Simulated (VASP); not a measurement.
Here is a VASP 6.6.1 calculation.

File INCAR:

```
SYSTEM = Al4As4H
PREC = Accurate
ENCUT = 520
EDIFF = 1E-6
ISMEAR = 0
SIGMA = 0.01
LREAL = .False.
LASPH = .True.
NELM = 150
ALGO = Normal
ISIF = 2
LWAVE = .False.
LCHARG = .False.
ISPIN = 2
MAGMOM = 0.125 0.125 0.125 0.125 0.125 0.125 0 0.125 0.125
LORBIT = 11
GGA = PE
IBRION = 2
NSW = 65
EDIFFG = -0.025
```

The input KPOINTS:

```
Automatic mesh
0
Gamma
  3 3 3
  0 0 0
```

File POSCAR:

```
Al4As4H
1.0
    0.0000000000      5.7279123196      0.0000000000
    0.0000000000      0.0000000000     -5.7279123196
   -5.7279123196      0.0000000000      0.0000000000
Al As H
4 4 1
Direct
    0.5000000000      1.0000000000      0.5000000000
    0.0000000000      1.0000000000      0.0000000000
    0.5000000000      0.5000000000      0.0000000000
    0.0000000000      0.5000000000      0.5000000000
    0.7500000000      0.7500000000      0.7500000000
    0.2500000000      0.7500000000      0.2500000000
    0.7500000000      0.2500000000      0.2500000000
    0.2500000000      0.2500000000      0.7500000000
    0.2500000000      0.7500000000      0.7500000000
```

Potentials or basis: VASP PAW PBE potentials, release 64 (Al, As, H).

The run is started by

```console
$ cat potpaw_PBE.64/Al/POTCAR potpaw_PBE.64/As/POTCAR potpaw_PBE.64/H/POTCAR > POTCAR
$ mpirun -np 1 vasp_std > vasp.out
```

(1) Predict the site moments.

(2) Estimate the net moment.

(3) Predict the energy gained by relaxing.

Results:

(1) Al +0.01; As +0.04, +0.03 (each value once); H +0.19 μB.

(2) 0.78 μB per cell.

(3) 2.0 meV/atom.

Caveat: the k points lie up to 0.37 Å⁻¹ apart; a moment this small can come from the mesh or the smearing.

Timing: the PBE relaxation behind this (9 atoms in its input) took 6.3 min (wall time) on one MPI rank of Intel Xeon 8259CL. The host was shared, so the time is rough.
